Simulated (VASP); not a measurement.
A run of VASP 6.6.1:

Contents of INCAR:

```
SYSTEM = C
PREC     = Accurate       ! precision mode
ENCUT    = 520            ! plane-wave cutoff, eV
EDIFF    = 1E-8           ! SCF threshold, eV
ISMEAR   = -1             ! smearing method
SIGMA    = 0.05           ! smearing width, eV
LREAL    = .FALSE.        ! projectors in reciprocal space
LASPH    = .TRUE.         ! aspherical terms in the spheres
NELM     = 100            ! most SCF steps
ALGO     = Normal         ! electronic algorithm
ISIF     = 2              ! what is computed and relaxed
LWAVE    = .FALSE.        ! write WAVECAR
LCHARG   = .FALSE.        ! write CHGCAR
GGA      = PE             ! functional
LEFG     = .TRUE.       
NBANDS   = 11             ! bands
```

KPOINTS

```
Automatic mesh
0
G
  13 13 13
  0 0 0
```

POSCAR

```
C
1.0
    0.0000000000      1.7857835701      1.7857835701
    1.7857835701      0.0000000000      1.7857835701
    1.7857835701      1.7857835701      0.0000000000
C
2
Direct
    0.0000000000      0.0000000000      0.0000000000
    0.2500000000      0.2500000000      0.2500000000
```

Potentials or basis: VASP PAW PBE potentials, release 64 (C).

Run with:

```console
$ cat potpaw_PBE.64/C/POTCAR > POTCAR
$ mpirun -np 1 vasp_std > vasp.out
```

Hardware: 1 thread of Intel Xeon 6975P-C (shared host).

Question: How long does it take, and how much memory?

Answer: Run time: 7.7 s on 1 thread of Intel Xeon 6975P-C, with other jobs on the host, peak memory 0.12 GiB. Counts: scf iterations 13, k points 84.
